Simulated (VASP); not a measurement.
# Mn (Im-3m) in VASP: further runs, part 2 of 3

VASP 6.6.1. The steps go on from the part before.

## 3. Single point, RPBE

This run uses another cell than the first one, of 11.03 Å³/atom, 0.926 times its volume.

File INCAR:

```
SYSTEM = Mn
  ALGO = Normal
  EDIFF = 1E-6
  ENCUT = 520
  GGA = RP
  ISIF = 2
  ISMEAR = -1
  LASPH = .True.
  LCHARG = .True.
  LELF = .True.
  LREAL = .False.
  LVHAR = .True.
  LWAVE = .False.
  NBANDS = 12
  NELM = 60
  PREC = Accurate
  SIGMA = 0.1
```

File KPOINTS:

```
k-points
0
Gamma
  26 26 26
  0 0 0
```

File POSCAR:

```
Mn
1.0
   -1.4021202874      1.4021202874      1.4021202874
    1.4021202874     -1.4021202874      1.4021202874
    1.4021202874      1.4021202874     -1.4021202874
Mn
1
Direct
    0.0000000000      0.0000000000      0.0000000000
```

Potentials or basis: VASP PAW PBE potentials, release 64 (Mn_pv).

Run with:

```sh
cat potpaw_PBE.64/Mn_pv/POTCAR > POTCAR
mpirun -np 1 vasp_std > vasp.out
```

OUTCAR:

```text
SYSTEM = Mn
   EDIFF = 1E-6
   ENCUT = 520
   GGA = RP
   ISIF = 2
   ISMEAR = -1
   LASPH = .True.
   LREAL = .False.
   NELM = 60
   PREC = Accurate

 ion  position               nearest neighbor table
   1  0.000  0.000  0.000-

  LATTYP: Found a body centered cubic cell.
 ALAT       =     2.8042405748

  Lattice vectors:

 A1 = (  -1.4021202874,   1.4021202874,   1.4021202874)
 A2 = (   1.4021202874,  -1.4021202874,   1.4021202874)
 A3 = (   1.4021202874,   1.4021202874,  -1.4021202874)

Analysis of symmetry for initial positions (statically):
=====================================================================
 Subroutine PRICEL returns:
 Original cell was already a primitive cell.

 Routine SETGRP: Setting up the symmetry group for a
 body centered cubic supercell.

 Subroutine GETGRP returns: Found 48 space group operations
[... 9 lines left out ...]

 Routine SETGRP: Setting up the symmetry group for a
 body centered cubic supercell.

 Subroutine GETGRP returns: Found 48 space group operations
[... 11 lines left out ...]
                                     Primitive cell

  volume of cell :      11.0259

  direct lattice vectors                    reciprocal lattice vectors
    -1.402120287  1.402120287  1.402120287     0.000000000  0.356602785  0.356602785
     1.402120287 -1.402120287  1.402120287     0.356602785  0.000000000  0.356602785
     1.402120287  1.402120287 -1.402120287     0.356602785  0.356602785  0.000000000

  length of vectors
     2.428543576  2.428543576  2.428543576     0.504312496  0.504312496  0.504312496

  position of ions in fractional coordinates (direct lattice)
     0.000000000  0.000000000  0.000000000

  ion indices of the primitive-cell ions
   primitive index   ion index
                 1           1

----------------------------------------------------------------------------------------

 KPOINTS: k-points

Automatic generation of k-mesh.
 Grid dimensions read from file:
 generate k-points for:   26   26   26

 Generating k-lattice:

  Cartesian coordinates                     Fractional coordinates (reciprocal lattice)
     0.000000000  0.013715492  0.013715492     0.038461538  0.000000000  0.000000000
     0.013715492  0.000000000  0.013715492     0.000000000  0.038461538  0.000000000
     0.013715492  0.013715492  0.000000000     0.000000000  0.000000000  0.038461538

  Length of vectors
     0.019396634  0.019396634  0.019396634

  Shift w.r.t. Gamma in fractional coordinates (k-lattice)
     0.000000000  0.000000000  0.000000000

 Subroutine IBZKPT returns following result:
 ===========================================

 Found    511 irreducible k-points:

 Following reciprocal coordinates:
            Coordinates               Weight
  0.000000  0.000000  0.000000      1.000000
  0.038462  0.000000  0.000000     12.000000
  0.076923  0.000000  0.000000     12.000000
  0.115385  0.000000  0.000000     12.000000
  0.153846  0.000000  0.000000     12.000000
  0.192308  0.000000  0.000000     12.000000
[... 16 lines left out ...]
  0.346154  0.038462  0.000000     48.000000
  0.384615  0.038462 -0.000000     48.000000
 [... further k-points ...]
   k-points           NKPTS =    511   k-points in BZ     NKDIM =    511   number of bands    NBANDS=     12
   number of dos      NEDOS =    301   number of ions     NIONS =      1
   total plane-waves  NPLWV =   5832
   dimension x,y,z NGX =    18 NGY =   18 NGZ =   18
   dimension x,y,z NGXF=    36 NGYF=   36 NGZF=   36
   ions per type =               1
   NGX,Y,Z   is equivalent  to a cutoff of  12.32, 12.32, 12.32 a.u.
   NGXF,Y,Z  is equivalent  to a cutoff of  24.64, 24.64, 24.64 a.u.
 SYSTEM =  Mn
   PREC   = accura    normal or accurate (medium, high low for compatibility)
   ISTART =      0    job   : 0-new  1-cont  2-samecut
   ICHARG =      2    charge: 1-file 2-atom 10-const
   ISPIN  =      1    spin polarized calculation?
   LNONCOLLINEAR =      F non collinear calculations
   LSORBIT =      F    spin-orbit coupling
   LASPH  =      T    aspherical Exc in radial PAW
   ENCUT  =  520.0 eV  38.22 Ry    6.18 a.u.   4.52  4.52  4.52*2*pi/ulx,y,z
   NELM   =     60;   NELMIN=  2; NELMDL= -5     # of ELM steps
   EDIFF  = 0.1E-05   stopping-criterion for ELM
   LREAL  =      F    real-space projection
   EDIFFG = 0.1E-04   stopping-criterion for IOM
   NSW    =      0    number of steps for IOM
   IBRION =     -1    ionic relax: 0-MD 1-quasi-New 2-CG
   NFREE  =      0    steps in history (QN), initial steepest desc. (CG)
   ISIF   =      2    stress and relaxation
   ISYM   =      2    0-nonsym 1-usesym 2-fastsym
   POTIM  = 0.5000    time-step for ionic-motion
   TEBEG  =    0.0;   TEEND  =   0.0 temperature during run
   PSTRESS=    0.0 pullay stress
   NELECT =      13.0000    total number of electrons
   NUPDOWN=      -1.0000    fix difference up-down
   EMIN   =  10.00;   EMAX   =-10.00  energy-range for DOS
   EFERMI =   0.00;   METHOD = LEGACY
   ISMEAR =    -1;   SIGMA  =   0.10  broadening in eV -4-tet -1-fermi 0-gaus
   EFERMI_NEDOS =   21; number of points for ismear=-14 and -15
   IALGO  =     38    algorithm
   IMIX   =      4    mixing-type and parameters
     AMIX     =   0.40;   BMIX     =  1.00
     AMIX_MAG =   1.60;   BMIX_MAG =  1.00
  volume/ion in A,a.u.               =      11.03        74.41
  Fermi-wavevector in a.u.,A,eV,Ry     =   1.729487  3.268257 40.696738  2.991126
  Thomas-Fermi vector in A             =   2.804223
   LORBIT       =      0    0 simple, 1 ext, 2 COOP (PROOUT), +10 PAW based schemes
   GGA     = RP    functional components
   LHFCALC =     F    Hartree Fock is set to
   AEXX    =    0.0000 exact exchange contribution
   IVDW    =     0    specifies the selected vdW correction
   LEPSILON=     F    determine dielectric tensor
   LRPA    =     F    only Hartree local field effects (RPA)
 non-spin polarized calculation
  energy-cutoff  :      520.00
  volume of cell :       11.03
 maximum number of plane-waves:       321
   NGX =  9   NGY =  9   NGZ =  9

 number of electron      13.0000015 magnetization

 Free energy of the ion-electron system (eV)
  ---------------------------------------------------
  ext. energy  EPLUGINS =         0.00000000
  ---------------------------------------------------
  free energy    TOTEN  =        -8.33031192 eV

  energy without entropy =       -8.25713845  energy(sigma->0) =       -8.29372519

 E-fermi :  10.5910     XC(G=0): -13.7464

 val. band max:       10.5908254418   @ k =   0.1923   0.0385  -0.0000
 cond. band min:      10.5919454249   @ k =  -0.3077   0.4615   0.0385
 fundamental gap:      0.0011199831
 Fermi energy:        10.5909636049

 k-point     1 :       0.0000    0.0000    0.0000
  band No.  band energies     occupation
      1     -37.4907      2.00000
      2     -37.4907      2.00000
      3     -37.4907      2.00000
      4       2.0580      2.00000
      5       9.0491      2.00000
      6       9.0491      2.00000
      7       9.0491      2.00000
      8      10.9331      0.06328
      9      10.9331      0.06328
     10      34.0837      0.00000
     11      34.0838      0.00000
     12      34.0838      0.00000

 k-point     2 :       0.0385    0.0000    0.0000
  band No.  band energies     occupation
      1     -37.5012      2.00000
      2     -37.4940      2.00000
      3     -37.4907      2.00000
      4       2.1231      2.00000
      5       9.0265      2.00000
      6       9.0463      2.00000
      7       9.0897      2.00000
      8      10.9078      0.08073
      9      10.9347      0.06230
     10      33.8549      0.00000
     11      34.0510      0.00000
     12      34.1093      0.00000
[... 301 lines left out ...]
 k-point    23 :       0.3462    0.0385    0.0000
  band No.  band energies     occupation
      1     -38.0727      2.00000
      2     -37.6798      2.00000
      3     -37.4970      2.00000
      4       5.6589      2.00000
      5       7.8689      2.00000
      6       9.4325      1.99998
      7      10.8211      0.18198
      8      11.1824      0.00539
      9      11.8390      0.00001
     10      22.6147      0.00000
     11      29.1450      0.00000
     12      32.9276      0.00000

 k-point    24 :       0.3846    0.0385   -0.0000
  band No.  band energies     occupation
      1     -38.1260      2.00000
      2     -37.6981      2.00000
      3     -37.4973      2.00000
      4       5.7707      2.00000
      5       7.7662      2.00000
      6       9.9662      1.99614
      7      10.8909      0.09488
      8      11.2478      0.00280
      9      12.1847      0.00000
     10      21.3029      0.00000
     11      28.7029      0.00000
     12      32.2791      0.00000

 [... further k-points ...]

------------------------ aborting loop because EDIFF is reached ----------------------------------------

  FORCE on cell =-STRESS in cart. coord.  units (eV):
  Direction    XX          YY          ZZ          XY          YZ          ZX
  --------------------------------------------------------------------------------------
  -------------------------------------------------------------------------------------
  Total        0.0002121      0.0002121      0.0002121     -0.0000000      0.0000000     -0.0000000
  in kB        0.0308257      0.0308257      0.0308257     -0.0000000      0.0000000     -0.0000000
  external PRESSURE =       0.0308257 kB  Pullay stress =       0.0000000 kB

 VOLUME and BASIS-vectors are now :
 -----------------------------------------------------------------------------
  energy-cutoff  :      520.00
  volume of cell :       11.03
      direct lattice vectors                 reciprocal lattice vectors
    -1.402120287  1.402120287  1.402120287     0.000000000  0.356602785  0.356602785
     1.402120287 -1.402120287  1.402120287     0.356602785  0.000000000  0.356602785
     1.402120287  1.402120287 -1.402120287     0.356602785  0.356602785  0.000000000

 POSITION                                       TOTAL-FORCE (eV/Angst)
 -----------------------------------------------------------------------------------
      0.00000      0.00000      0.00000        -0.000000      0.000000     -0.000000
 -----------------------------------------------------------------------------------
    total drift:                                0.000000     -0.000000      0.000000

  FREE ENERGIE OF THE ION-ELECTRON SYSTEM (eV)
  ---------------------------------------------------
  free  energy   TOTEN  =        -8.3303119192 eV

  energy  without entropy=       -8.2571384526  energy(sigma->0) =       -8.29372519
```

OSZICAR:

```text
N       E                     dE             d eps       ncg     rms          rms(c)
DAV:   1     0.793758652667E+02    0.79376E+02   -0.78073E+03 12464   0.139E+03
DAV:   2    -0.851418638020E+01   -0.87890E+02   -0.84242E+02 12544   0.315E+02
DAV:   3    -0.992551933584E+01   -0.14113E+01   -0.14059E+01 13284   0.469E+01
DAV:   4    -0.993428512791E+01   -0.87658E-02   -0.87654E-02 13284   0.359E+00
DAV:   5    -0.993439998876E+01   -0.11486E-03   -0.11486E-03 13336   0.408E-01    0.127E+01
DAV:   6    -0.838090587150E+01    0.15535E+01   -0.44525E+00 12504   0.418E+01    0.178E+00
DAV:   7    -0.833933137064E+01    0.41575E-01   -0.15390E-01 12796   0.720E+00    0.904E-01
DAV:   8    -0.833062392638E+01    0.87074E-02   -0.49941E-03 13344   0.117E+00    0.221E-01
DAV:   9    -0.833033275623E+01    0.29117E-03   -0.13586E-03 12584   0.665E-01    0.372E-02
DAV:  10    -0.833031246187E+01    0.20294E-04   -0.19207E-05 13148   0.587E-02    0.193E-03
DAV:  11    -0.833031124826E+01    0.12136E-05   -0.19431E-07  8080   0.625E-03    0.682E-04
DAV:  12    -0.833031191924E+01   -0.67098E-06   -0.15417E-08  6288   0.181E-03
   1 F= -.83303119E+01 E0= -.82937252E+01  d E =-.731735E-01
```

stdout:

```text
POSCAR found type information on POSCAR Mn
 POSCAR found :  1 types and       1 ions
 scaLAPACK will be used
 -----------------------------------------------------------------------------
|                                                                             |
|                                                                             |
|     You enforced a specific xc type in the INCAR file but a different       |
|     I HOPE YOU KNOW WHAT YOU ARE DOING!                                     |
|                                                                             |
 -----------------------------------------------------------------------------

 LDA part: xc-table for (Slater+PW92), standard interpolation
 POSCAR, INCAR and KPOINTS ok, starting setup
 FFT: planning ... GRIDC
 FFT: planning ... GRID_SOFT
 FFT: planning ... GRID
 WAVECAR not read
 entering main loop
```

Wall time 47 s (1 thread of AMD EPYC 7R43 (Zen 3), shared host); peak memory 0.13 GiB.

What came out:

- Free energy: -8.3303 eV
- Pressure: 0.0 GPa

Levels at points of the mesh, in eV from the Fermi level:
```tsv
k point	band 4	band 5	band 6	band 7	band 8	band 9
(0.00, 0.00, 0.00)	-8.53	-1.54	-1.54	-1.54	0.34	0.34
(0.50, 0.00, 0.00)	-4.82	-2.94	0.33	0.60	0.63	1.84
(0.50, 0.50, 0.50)	-4.63	-4.63	1.50	1.50	1.50	10.41
```

Caveat: the PAW data sets were made with another functional, which shifts forces and pressure a little; the run has no spin polarisation. Spin polarisation is off, so any magnetic state and its effect on volume and gap are missing.

## 4. Single point, RPBE, collinear spin, ferromagnetic start

This run uses another cell than the first one, of 11.17 Å³/atom, 0.938 times its volume.

File INCAR:

```
ALGO     = Normal         # electronic algorithm
EDIFF    = 1E-6           # SCF threshold, eV
ENCUT    = 520            # plane-wave cutoff, eV
GGA      = RP             # functional
ISIF     = 2              # what is computed and relaxed
ISMEAR   = -1             # smearing method
ISPIN    = 2              # spin polarisation
LASPH    = T              # aspherical terms in the spheres
LCHARG   = F              # write CHGCAR
LMAXMIX  = 4              # l up to which the mixer works
LORBIT   = 11             # projections on sites
LREAL    = F              # projectors in reciprocal space
LWAVE    = F              # write WAVECAR
MAGMOM   = 3              # initial moments
NBANDS   = 16             # bands
NELM     = 150            # most SCF steps
PREC     = Accurate       # precision mode
SIGMA    = 0.05           # smearing width, eV
```

File KPOINTS:

```
k-points
0
Gamma
  15 15 15
```

File POSCAR:

```
Mn
1.0
   -1.4081102944      1.4081102944      1.4081102944
    1.4081102944     -1.4081102944      1.4081102944
    1.4081102944      1.4081102944     -1.4081102944
Mn
1
Direct
    0.0000000000      0.0000000000      0.0000000000
```

Run with:

```sh
cat potpaw_PBE.64/Mn_pv/POTCAR > POTCAR
mpirun -np 1 vasp_std > vasp.out
```

It took 16 s on 1 thread of Intel Xeon 6975P-C (Granite Rapids), shared host; peak memory 0.14 GiB.

Results (log left out):

| Quantity | Value |
| --- | --- |
| Free energy | -8.3292 eV |
| Pressure | 0.2 GPa |
| Net moment | 0.86 μB per cell |
| Site moments | Mn +0.86 μB |
| Valence electrons inside the program's atomic spheres | Mn 11.89 |

Levels at points of the mesh, in eV from the Fermi level:
Spin up:
```
           k point  band 3  band 4  band 5  band 6  band 7  band 8  band 9  band 10  band 11  band 12
(0.00, 0.00, 0.00)  -48.41   -8.41   -1.73   -1.73   -1.73   -0.05   -0.05    23.52    23.52    23.52
```
Spin down:
```tsv
k point	band 3	band 4	band 5	band 6	band 7	band 8	band 9	band 10
(0.00, 0.00, 0.00)	-47.41	-8.31	-0.99	-0.99	-0.99	1.07	1.07	23.46
```

Caveat: the PAW data sets were made with another functional, which shifts forces and pressure a little.

(Part 2 of 3 ends here.)
